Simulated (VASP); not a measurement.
A run of VASP 6.6.1 is set up as follows.

The input INCAR:

```
  PREC = Accurate
  ENCUT = 520
  EDIFF = 1E-7
  ISMEAR = 0
  SIGMA = 0.1
  LREAL = F
  LASPH = T
  NELM = 80
  ALGO = Fast
  ISIF = 2
  LWAVE = F
  LCHARG = F
  GGA = PS
  NBANDS = 34
```

KPOINTS

```
Automatic mesh
0
Gamma
  12 12 12
```

POSCAR

```
MnGa3
1.0
    0.0000000000      3.0483617118      3.0483617118
    3.0483617118      0.0000000000      3.0483617118
    3.0483617118      3.0483617118      0.0000000000
Ga Mn
3 1
Direct
    0.2500000000      0.2500000000      0.2500000000
    0.7500000000      0.7500000000      0.7500000000
    0.5000000000      0.5000000000      0.5000000000
    0.0000000000      0.0000000000      0.0000000000
```

Potentials or basis: VASP PAW PBE potentials, release 64 (Ga_d, Mn_pv).

Run with:

```sh
$ cat potpaw_PBE.64/Ga_d/POTCAR potpaw_PBE.64/Mn_pv/POTCAR > POTCAR
$ mpirun -np 1 vasp_std > vasp.out
```

Question: Estimate the pressure.

Answer: 0.2 GPa.

Question: Estimate the band gap on the k mesh.

Answer: Zero (bands 26 and 27 overlap by 1.00 eV).

Caveat: the PAW data sets were made with another functional, which shifts forces and pressure a little; the run has no spin polarisation. Spin polarisation is off, so any magnetic state and its effect on volume and gap are missing.

The PBEsol single point behind this (4 atoms in its input) took 1.8 min of wall time on one MPI rank of Intel Xeon Platinum 8488C (Sapphire Rapids). The host was shared with other jobs, which can slow a run.
